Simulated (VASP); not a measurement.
# Al14GaN16 (a cell with a defect) in VASP: further runs

Runs on Al14GaN16 (a cell with a defect). Level: PBE. Tasks: single point.

Everything below comes from runs of VASP 6.6.1. Logs are shortened: lines on timing, memory, paths and dates and some standing lists are left out, and cuts for length are marked.

### 1 The cell of the first run

The cell holds a defect, 31 atoms: a = 6.260 Å, b = 6.260 Å, c = 10.035 Å, α = 90.00°, β = 90.00°, γ = 120.00°.

### 2 Single point, PBE

The input, INCAR:

```
SYSTEM = Al14GaN16
ALGO     = Normal         ! electronic algorithm
EDIFF    = 1E-6           ! SCF threshold, eV
ENCUT    = 520            ! plane-wave cutoff, eV
GGA      = PE             ! functional
GGA_COMPAT= .FALSE.      
ISIF     = 2              ! what is computed and relaxed
ISMEAR   = -1             ! smearing method
LASPH    = .TRUE.         ! aspherical terms in the spheres
LCHARG   = .FALSE.        ! write CHGCAR
LREAL    = Auto         
LWAVE    = .FALSE.        ! write WAVECAR
NBANDS   = 88             ! bands
NELECT   = 138.0        
NELM     = 120            ! most SCF steps
PREC     = Accurate       ! precision mode
SIGMA    = 0.01           ! smearing width, eV
```

The input, KPOINTS:

```
k-points
0
G
  1 1 1
  0 0 0
```

The input, POSCAR:

```
Al14GaN16
1.0
    6.2595139100      0.0000000600      0.0000000000
   -3.1297570100      5.4208980300      0.0000000000
    0.0000000000      0.0000000000     10.0348065900
Ga N Al
1 16 14
Direct
    0.2081757930      0.3035329162      0.3858733066
    0.3413944273      0.1587500770      0.5026097867
    0.1548499564      0.3455800091      0.1956368548
    0.3412507134      0.1572545683      0.9340978240
    0.1688766028      0.3301462193      0.7517103526
    0.3484630024      0.6698286813      0.4231146821
    0.1462426576      0.8163151136      0.1808786232
    0.3418058237      0.6757033538      0.9476668947
    0.1659762933      0.8132123065      0.6918397418
    0.8319234275      0.1584021587      0.4254247415
    0.6747159250      0.3520949756      0.1856413458
    0.8243268595      0.1627466419      0.9486705015
    0.6855093228      0.3361184713      0.6923836486
    0.8412522413      0.6633170242      0.4432371427
    0.6674507945      0.8383313862      0.1888508745
    0.8294693235      0.6705781828      0.9346170169
    0.6680776971      0.8344407024      0.6851233194
    0.3368124510      0.1626769172      0.7281260415
    0.1719493116      0.3281242296      0.9770991510
    0.3284114744      0.6832428796      0.2311567223
    0.1746982584      0.8177597079      0.4977950452
    0.3371501613      0.6631345876      0.7560816376
    0.1670320274      0.8378740874      1.0013794396
    0.8176524989      0.1761562283      0.2344759691
    0.6828639656      0.3291113297      0.4989003978
    0.8360316156      0.1653570949      0.7565363549
    0.6589458458      0.3331982912      1.0045541894
    0.8347106004      0.6671733963      0.2420960462
    0.6732980664      0.8334831119      0.4889400664
    0.8365543981      0.6647522108      0.7461024717
    0.6687713611      0.8353040280      1.0012478975
```

Potentials or basis: VASP PAW PBE potentials, release 64 (Ga_d, N, Al).

Started as:

```console
cat potpaw_PBE.64/Ga_d/POTCAR potpaw_PBE.64/N/POTCAR potpaw_PBE.64/Al/POTCAR > POTCAR
mpirun -np 1 vasp_gam > vasp.out
```

OUTCAR:

```text
SYSTEM = Al14GaN16
   EDIFF = 1E-6
   ENCUT = 520
   GGA = PE
   ISIF = 2
   ISMEAR = -1
   LASPH = .TRUE.
   LREAL = Auto
   NELECT = 138.0
   NELM = 120
   PREC = Accurate

 ion  position               nearest neighbor table
   1  0.208  0.304  0.386-   2 1.91   3 1.98   6 2.04  10 2.10  20 2.61  24 2.64  25 3.11
   2  0.341  0.159  0.503-  21 1.85  25 1.85   1 1.91  18 2.26
   3  0.155  0.346  0.196-  20 1.87  24 1.87   1 1.98  19 2.20
   4  0.341  0.157  0.934-  23 1.86  27 1.86  19 1.89  18 2.07
   5  0.169  0.330  0.752-  26 1.80  22 1.81  18 1.83  19 2.26
   6  0.348  0.670  0.423-  29 1.88  21 1.90  20 1.93   1 2.04
   7  0.146  0.816  0.181-  20 1.79  28 1.80  23 1.81
   8  0.342  0.676  0.948-  31 1.85  23 1.90  19 1.91  22 1.92
   9  0.166  0.813  0.692-  22 1.86  30 1.87  18 1.93  21 1.95
  10  0.832  0.158  0.425-  29 1.87  25 1.88  24 1.92   1 2.10
  11  0.675  0.352  0.186-  28 1.80  24 1.80  27 1.82
  12  0.824  0.163  0.949-  31 1.85  27 1.90  19 1.91  26 1.93
  13  0.686  0.336  0.692-  26 1.86  30 1.86  18 1.92  25 1.94
  14  0.841  0.663  0.443-  29 1.89  21 1.89  25 1.90  28 2.02
  15  0.667  0.838  0.189-  31 1.88  20 1.89  24 1.89  28 1.91
  16  0.829  0.671  0.935-  31 1.89  30 1.89  23 1.95  27 1.96
  17  0.668  0.834  0.685-  22 1.93  26 1.93  30 1.93  29 1.97
  18  0.337  0.163  0.728-   5 1.83  13 1.92   9 1.93   4 2.07   2 2.26  25 2.97  21 2.97  19 3.07
                            30 3.13  26 3.13  22 3.14  30 3.14  22 3.14  26 3.16  23 3.26  27 3.28
  19  0.172  0.328  0.977-   4 1.89  12 1.91   8 1.91   3 2.20   5 2.26  26 2.87  22 2.87  27 3.05
                            23 3.06  18 3.07  31 3.13  31 3.15  20 3.20  23 3.22  24 3.22  27 3.24
  20  0.328  0.683  0.231-   7 1.79   3 1.87  15 1.89   6 1.93   1 2.61  23 2.87  31 2.96  28 3.04
                            24 3.07  21 3.10  24 3.19  29 3.19  19 3.20  28 3.22
  21  0.175  0.818  0.498-   2 1.85  14 1.89   6 1.90   9 1.95  18 2.97  25 3.07  29 3.07  30 3.09
                            20 3.10  22 3.11  28 3.16  29 3.19  25 3.19
  22  0.337  0.663  0.756-   5 1.81   9 1.86   8 1.92  17 1.93  19 2.87  31 3.05  23 3.09  21 3.11
                            30 3.12  26 3.13  26 3.13  30 3.14  18 3.14  18 3.14  29 3.24
  23  0.167  0.838  0.001-   7 1.81   4 1.86   8 1.90  16 1.95  20 2.87  28 3.01  19 3.06  27 3.09
                            22 3.09  31 3.11  30 3.13  31 3.15  27 3.17  19 3.22  18 3.26
  24  0.818  0.176  0.234-  11 1.80   3 1.87  15 1.89  10 1.92   1 2.64  27 2.87  31 2.98  28 3.02
                            20 3.07  25 3.08  29 3.16  20 3.19  19 3.22  28 3.24
  25  0.683  0.329  0.499-   2 1.85  10 1.88  14 1.90  13 1.94  18 2.97  21 3.07  29 3.07  30 3.08
                            24 3.08  26 3.10   1 3.11  28 3.16  29 3.19  21 3.19
  26  0.836  0.165  0.757-   5 1.80  13 1.86  12 1.93  17 1.93  19 2.87  31 3.04  25 3.10  27 3.11
                            30 3.13  22 3.13  18 3.13  22 3.13  30 3.14  18 3.16  29 3.23
  27  0.659  0.333  0.005-  11 1.82   4 1.86  12 1.90  16 1.96  24 2.87  28 2.99  19 3.05  23 3.09
                            31 3.11  26 3.11  31 3.15  30 3.16  23 3.17  19 3.24  18 3.28
  28  0.835  0.667  0.242-   7 1.80  11 1.80  15 1.91  14 2.02  27 2.99  23 3.01  31 3.02  24 3.02
                            20 3.04  29 3.05  21 3.16  25 3.16  20 3.22  24 3.24
  29  0.673  0.833  0.489-  10 1.87   6 1.88  14 1.89  17 1.97  28 3.05  21 3.07  25 3.07  30 3.15
                            24 3.16  25 3.19  21 3.19  20 3.19  26 3.23  22 3.24
  30  0.837  0.665  0.746-  13 1.86   9 1.87  16 1.89  17 1.93  25 3.08  21 3.09  22 3.12  26 3.13
                            23 3.13  18 3.13  26 3.14  22 3.14  18 3.14  29 3.15  31 3.15  27 3.16
  31  0.669  0.835  0.001-   8 1.85  12 1.85  15 1.88  16 1.89  20 2.96  24 2.98  28 3.02  26 3.04
                            22 3.05  23 3.11  27 3.11  19 3.13  27 3.15  23 3.15  30 3.15  19 3.15

  LATTYP: Found a hexagonal cell.
 ALAT       =     6.2595139100
 C/A-ratio  =     1.6031287308

  Lattice vectors:

 A1 = (   6.2595139100,   0.0000000600,   0.0000000000)
 A2 = (  -3.1297570100,   5.4208980300,   0.0000000000)
 A3 = (   0.0000000000,   0.0000000000,  10.0348065900)

Analysis of symmetry for initial positions (statically):
=====================================================================
 Subroutine PRICEL returns:
 Original cell was already a primitive cell.

 Routine SETGRP: Setting up the symmetry group for a
 hexagonal supercell.

 Subroutine GETGRP returns: Found  1 space group operations
 (whereof  1 operations were pure point group operations)
 out of a pool of 24 trial point group operations.

The static configuration has the point symmetry C_1 .

Analysis of symmetry for dynamics (positions and initial velocities):
=====================================================================
 Subroutine PRICEL returns:
 Original cell was already a primitive cell.

 Routine SETGRP: Setting up the symmetry group for a
[... 98 lines left out ...]
 Grid dimensions read from file:
 generate k-points for:    1    1    1

 Generating k-lattice:

  Cartesian coordinates                     Fractional coordinates (reciprocal lattice)
     0.159756813  0.092235641  0.000000000     1.000000000  0.000000000  0.000000000
    -0.000000002  0.184471279  0.000000000     0.000000000  1.000000000  0.000000000
     0.000000000  0.000000000  0.099653141     0.000000000  0.000000000  1.000000000

  Length of vectors
     0.184471279  0.184471279  0.099653141

  Shift w.r.t. Gamma in fractional coordinates (k-lattice)
     0.000000000  0.000000000  0.000000000

 Subroutine IBZKPT returns following result:
 ===========================================

 Found      1 irreducible k-points:

 Following reciprocal coordinates:
            Coordinates               Weight
  0.000000  0.000000  0.000000      1.000000
   k-points           NKPTS =      1   k-points in BZ     NKDIM =      1   number of bands    NBANDS=     88
   number of dos      NEDOS =    301   number of ions     NIONS =     31
   total plane-waves  NPLWV = 184320
   dimension x,y,z NGX =    48 NGY =   48 NGZ =   80
   dimension x,y,z NGXF=    96 NGYF=   96 NGZF=  160
   ions per type =               1  16  14
   NGX,Y,Z   is equivalent  to a cutoff of  12.75, 12.75, 13.25 a.u.
   NGXF,Y,Z  is equivalent  to a cutoff of  25.50, 25.50, 26.51 a.u.
 SYSTEM =  Al14GaN16
   PREC   = accura    normal or accurate (medium, high low for compatibility)
   ISTART =      0    job   : 0-new  1-cont  2-samecut
   ICHARG =      2    charge: 1-file 2-atom 10-const
   ISPIN  =      1    spin polarized calculation?
   LNONCOLLINEAR =      F non collinear calculations
   LSORBIT =      F    spin-orbit coupling
   LASPH  =      T    aspherical Exc in radial PAW
   ENCUT  =  520.0 eV  38.22 Ry    6.18 a.u.  11.64 11.64 18.66*2*pi/ulx,y,z
   NELM   =    120;   NELMIN=  2; NELMDL= -5     # of ELM steps
   EDIFF  = 0.1E-05   stopping-criterion for ELM
   LREAL  =      T    real-space projection
   EDIFFG = 0.1E-04   stopping-criterion for IOM
   NSW    =      0    number of steps for IOM
   IBRION =     -1    ionic relax: 0-MD 1-quasi-New 2-CG
   NFREE  =      0    steps in history (QN), initial steepest desc. (CG)
   ISIF   =      2    stress and relaxation
   ISYM   =      2    0-nonsym 1-usesym 2-fastsym
   POTIM  = 0.5000    time-step for ionic-motion
   TEBEG  =    0.0;   TEEND  =   0.0 temperature during run
   PSTRESS=    0.0 pullay stress
   NELECT =     138.0000    total number of electrons
   NUPDOWN=      -1.0000    fix difference up-down
   EMIN   =  10.00;   EMAX   =-10.00  energy-range for DOS
   EFERMI =   0.00;   METHOD = LEGACY
   ISMEAR =    -1;   SIGMA  =   0.01  broadening in eV -4-tet -1-fermi 0-gaus
   EFERMI_NEDOS =   21; number of points for ismear=-14 and -15
   IALGO  =     38    algorithm
   IMIX   =      4    mixing-type and parameters
     AMIX     =   0.40;   BMIX     =  1.00
     AMIX_MAG =   1.60;   BMIX_MAG =  1.00
  volume/ion in A,a.u.               =      10.98        74.12
  Fermi-wavevector in a.u.,A,eV,Ry     =   1.211512  2.289425 19.970092  1.467760
  Thomas-Fermi vector in A             =   2.347025
   LORBIT       =      0    0 simple, 1 ext, 2 COOP (PROOUT), +10 PAW based schemes
   GGA     = PE    functional components
   LHFCALC =     F    Hartree Fock is set to
   AEXX    =    0.0000 exact exchange contribution
   IVDW    =     0    specifies the selected vdW correction
   LEPSILON=     F    determine dielectric tensor
   LRPA    =     F    only Hartree local field effects (RPA)
 non-spin polarized calculation
  energy-cutoff  :      520.00
  volume of cell :      340.50
 maximum number of plane-waves:      4582
 NGX is ok and might be reduce to    48
   NGX = 23   NGY = 23   NGZ = 37

 number of electron     138.0000006 magnetization

 Free energy of the ion-electron system (eV)
  ---------------------------------------------------
  ext. energy  EPLUGINS =         0.00000000
  ---------------------------------------------------
  free energy    TOTEN  =      -193.87285000 eV

  energy without entropy =     -193.87285000  energy(sigma->0) =     -193.87285000

 E-fermi :   7.5375     XC(G=0): -10.7640

 val. band max:        7.2808311640   @ k =   0.0000   0.0000   0.0000
 cond. band min:       9.2362568948   @ k =   0.0000   0.0000   0.0000
 fundamental gap:      1.9554257308
 Fermi energy:         7.5374756227

 k-point     1 :       0.0000    0.0000    0.0000
  band No.  band energies     occupation
      1      -9.7565      2.00000
      2      -8.9686      2.00000
      3      -8.6892      2.00000
      4      -8.5381      2.00000
      5      -8.3697      2.00000
      6      -8.0630      2.00000
[... 73 lines left out ...]
     80      11.6419      0.00000
     81      11.8625      0.00000
 [bands above 81 left out]

------------------------ aborting loop because EDIFF is reached ----------------------------------------

  FORCE on cell =-STRESS in cart. coord.  units (eV):
  Direction    XX          YY          ZZ          XY          YZ          ZX
  --------------------------------------------------------------------------------------
  -------------------------------------------------------------------------------------
  Total       47.0915221     49.9808629     16.7890270      2.2597406     -2.6886900      4.8872154
  in kB      221.5809677    235.1762583     78.9978469     10.6328165    -12.6511630     22.9959419
  external PRESSURE =     178.5850243 kB  Pullay stress =       0.0000000 kB

 VOLUME and BASIS-vectors are now :
 -----------------------------------------------------------------------------
  energy-cutoff  :      520.00
  volume of cell :      340.50
      direct lattice vectors                 reciprocal lattice vectors
     6.259513910  0.000000060  0.000000000     0.159756813  0.092235641  0.000000000
    -3.129757010  5.420898030  0.000000000    -0.000000002  0.184471279  0.000000000
     0.000000000  0.000000000 10.034806590     0.000000000  0.000000000  0.099653141

 POSITION                                       TOTAL-FORCE (eV/Angst)
 -----------------------------------------------------------------------------------
      0.35309      1.64542      3.87216        -0.688554      0.105382      0.571424
      1.64011      0.86057      5.04359         0.006055      0.030157      0.084553
     -0.11230      1.87335      1.96318        -0.000862     -0.009879      0.101759
      1.64389      0.85246      9.37349         0.056869     -0.014276     -0.017602
      0.02381      1.78969      7.54327         0.007836      0.001166     -0.076413
      0.08481      3.63107      4.24587        -0.046997      0.068663      0.052463
[... 23 lines left out ...]
      3.15591      3.60355      7.48699         0.026251     -0.006930     -0.012848
      1.57189      4.52810      0.01252         0.008822     -0.015672     -0.019331
 -----------------------------------------------------------------------------------
    total drift:                                0.014127     -0.003730      0.002504

  FREE ENERGIE OF THE ION-ELECTRON SYSTEM (eV)
  ---------------------------------------------------
  free  energy   TOTEN  =      -193.8728499992 eV

  energy  without entropy=     -193.8728499992  energy(sigma->0) =     -193.87285000
```

Run time: 3.2 min. Hardware: 1 thread of Intel Xeon 8481C, shared host; peak memory 0.41 GiB.

What came out:

- Free energy: -193.8728 eV
- Largest force: 0.901 eV/Å

Forces on the atoms (eV/Å):
```
Ga  -0.689  0.105  0.571
N    0.006  0.030  0.085
N   -0.001 -0.010  0.102
N    0.057 -0.014 -0.018
N    0.008  0.001 -0.076
N   -0.047  0.069  0.052
N    0.043  0.016 -0.004
N    0.010 -0.001  0.000
N   -0.002 -0.006 -0.005
N    0.128  0.014 -0.032
N    0.182 -0.037 -0.131
N    0.040 -0.038 -0.025
N    0.041 -0.008 -0.035
N   -0.028 -0.001 -0.039
N    0.000 -0.012  0.018
N    0.018 -0.007 -0.025
N    0.012 -0.004 -0.039
Al   0.022 -0.008 -0.052
Al   0.047 -0.020  0.013
Al  -0.005 -0.018 -0.033
Al  -0.049  0.032  0.019
Al   0.001 -0.005 -0.013
Al   0.028  0.028 -0.009
Al   0.022 -0.004 -0.139
Al  -0.014  0.019 -0.042
Al   0.041 -0.001 -0.010
Al   0.036 -0.033 -0.049
Al   0.038 -0.034 -0.049
Al   0.020 -0.030 -0.002
Al   0.026 -0.007 -0.013
Al   0.009 -0.016 -0.019
```

Caveat: the k points lie up to 1.16 Å⁻¹ apart, too coarse for converged energies, forces and pressures; the cell carries a net charge on a neutralising background, which shifts energy and pressure; the cell is charged against a uniform background, so pressure and absolute levels hang on convention.

(Continued in part 2 of 2.)
